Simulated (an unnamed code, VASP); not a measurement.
SnO2 in VASP and in the unnamed code

```
Sn O
1.0
     4.75982    0.00001    0.00000
     0.00001    4.76016    0.00000
     0.00000    0.00000    3.20056
Sn O
2 4
Direct
  0.50000 0.50000 0.50000
  0.00000 0.00000 0.00000
  0.30586 0.30596 0.00000
  0.80586 0.19404 0.50000
  0.19414 0.80596 0.50000
  0.69414 0.69404 0.00000
```

Change from the starting cell: all Sn atoms moved 0.8 Å in one direction; relaxed back.

Alike in both runs: functional r2SCAN; k mesh 6 × 6 × 8; occupations gaussian, width 0.05 eV; no spin polarisation.

The unnamed code relaxed the structure, and its values are those at the end. VASP's run is a single point on that final structure, the one shown.

```csv
,VASP,unnamed code
version,VASP 6.6.1,unnamed code
potentials or method,"VASP PAW PBE potentials, release 64 (Sn_d, O)","scalar-relativistic, plane waves, PAW"
plane-wave cutoff (eV),520,500
valence electrons in the cell,52,52
```

```csv
,VASP,unnamed code,unnamed code less VASP
gap on the k mesh at the Fermi level (eV),1.79,1.77,-0.026
least direct gap on the mesh (eV),1.79,1.77,-0.026
pressure (GPa),1.1,0.0,-1.09
rms of the force components (eV/Å),0.013,0.000,-0.0131
```

VASP's potentials were made for PBE, not for r2SCAN. The functional is the same, so the differences come from potentials, cutoffs and numerics.

Run times:

|  | VASP | unnamed code |
| --- | --- | --- |
| wall time | not given | 7.4 min |
| run on | 1 core | 2 threads |
| processor | Intel Xeon 6975P-C (Granite Rapids) | Arm Neoverse V2 |
| launch command | `mpirun -np 1 vasp_std > vasp.out` | `dft run input.yaml --threads 2 --pin off --max-ram 5120MiB --backend cpu --events-out ev --progress --plain --runs-dir out` |

Each time is that of a single run on a host shared with other jobs, which can slow it. The unnamed code's time covers its whole relaxation, of 11 steps. The unnamed code was a development build.
